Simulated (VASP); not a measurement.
Here is a VASP 6.6.1 calculation.

File INCAR:

```
SYSTEM = NbCd3
PREC = Accurate ; ENCUT = 500
EDIFF = 1E-6 ; ISMEAR = 0
SIGMA = 0.2 ; LREAL = .FALSE.
LASPH = .TRUE. ; NELM = 120
ALGO = Normal ; ISIF = 2
LWAVE = .FALSE. ; LCHARG = .FALSE.
GGA = PE ; NBANDS = 32
GGA_COMPAT = .FALSE.
```

The input KPOINTS:

```
Automatic mesh
0
G
  6 6 3
  0 0 0
```

The input POSCAR:

```
NbCd3
1.0
    2.9440251674      0.0000000000      0.0000000000
    0.0000000000      2.9440251674      0.0000000000
    0.0000000000      0.0000000000      9.4118108866
Nb Cd
1 3
Direct
    0.5000000000      0.5000000000      0.5000000000
    0.0000000000      0.0000000000      0.7381417703
    0.0000000000      0.0000000000      0.2618582297
    0.5000000000      0.5000000000      0.0000000000
```

Potentials or basis: VASP PAW PBE potentials, release 64 (Nb_sv, Cd).

The run is started by

```sh
$ cat potpaw_PBE.64/Nb_sv/POTCAR potpaw_PBE.64/Cd/POTCAR > POTCAR
$ mpirun -np 1 vasp_std > vasp.out
```

Problem. Estimate the largest force.

Solution. 0.016 eV/Å.

Problem. Estimate the band gap on the k mesh.

Solution. Zero (an odd number of electrons rules out a gap without spin polarisation).

Forces in eV/Å, atoms in the order of the input:
```
Nb   0.000  0.000  0.000
Cd   0.000  0.000  0.016
Cd   0.000  0.000 -0.016
Cd   0.000  0.000  0.000
```

Timing: the PBE single point behind this (4 atoms in its input) took 41 s on one MPI rank of Intel Xeon (Emerald Rapids). The host was shared, so the time is rough.
